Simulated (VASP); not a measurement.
C2H4, in a box:

```
C H
1.0
    12.00000    0.00000    0.00000
     0.00000   12.50000    0.00000
     0.00000    0.00000   13.00000
C H
2 4
Cartesian
  6.0000 6.2500 7.1661
  6.0000 6.2500 5.8339
  6.0000 7.1781 7.7393
  6.0000 5.3219 7.7393
  6.0000 7.1781 5.2607
  6.0000 5.3219 5.2607
```

Base run:

| Quantity | Value |
| --- | --- |
| Program | VASP 6.6.1 |
| Functional | r2SCAN |
| Potentials or basis | VASP PAW PBE potentials, release 64 (C, H) |
| Cutoff | 580 eV |
| k mesh | 1 × 1 × 1 |
| Occupations | gaussian, width 0.01 eV |
| Spin | no spin polarisation |

Its results: gap between the frontier levels 6.17 eV; largest force 0.215 eV/Å.

Task: The run is repeated on the same cell with these changes: functional from r2SCAN to PBE; cutoff from 580 eV to 520 eV. What comes out?

Result: Gap between the frontier levels 5.68 eV; largest force 0.032 eV/Å.

Caveats: the PAW data sets were made with another functional, which shifts forces and pressure a little (at least some runs).

Timing: of two timed runs behind this (inputs of 6 atoms), the shorter needed 3.2 min of wall time and the longer 5.3 min, on one MPI rank of Intel Xeon 6975P-C (Granite Rapids) or Intel Xeon Platinum 8259CL (Skylake/Cascade Lake). The hosts were shared with other jobs, which can slow a run.
